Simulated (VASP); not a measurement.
A run of VASP 6.6.1:

The input INCAR:

```
SYSTEM = Al
PREC     = Accurate       ! precision mode
ENCUT    = 400            ! plane-wave cutoff, eV
EDIFF    = 1E-6           ! SCF threshold, eV
ISMEAR   = 1              ! smearing method
SIGMA    = 0.1            ! smearing width, eV
LREAL    = .False.        ! projectors in reciprocal space
LASPH    = .True.         ! aspherical terms in the spheres
NELM     = 120            ! most SCF steps
ALGO     = Normal         ! electronic algorithm
ISIF     = 2              ! what is computed and relaxed
LWAVE    = .False.        ! write WAVECAR
LCHARG   = .False.        ! write CHGCAR
LDIPOL   = .True.       
IDIPOL   = 3            
DIPOL    = 0.5 0.5 0.666
GGA      = PE             ! functional
NBANDS   = 14             ! bands
GGA_COMPAT= .False.      
NELMDL   = -8
```

File KPOINTS:

```
Automatic mesh
0
Gamma
  21 21 1
  0 0 0
```

The input POSCAR:

```
Al
1.0
    2.9361876875      0.0000000000      0.0000000000
   -1.4680938438      2.5428131277      0.0000000000
    0.0000000000      0.0000000000     28.5689838006
Al
4
Direct
    0.6666666667      0.3333333333      0.5449795977
    0.3333333333      0.6666666667      0.6255473261
    0.0000000000      1.0000000000      0.7062515099
    0.6666666667      0.3333333333      0.7879346468
```

Potentials or basis: VASP PAW PBE potentials, release 64 (Al).

Launch:

```sh
$ cat potpaw_PBE.64/Al/POTCAR > POTCAR
$ mpirun -np 1 vasp_std > vasp.out
```

Hardware: 1 thread of Intel Xeon 8259CL, with other jobs on the host.

**Question.** Estimate the wall time of this run.

**Answer.** It took 4.1 min on 1 thread of Intel Xeon 8259CL, on a shared host, peak memory 0.29 GiB. Counts: scf iterations 27, k points 48.
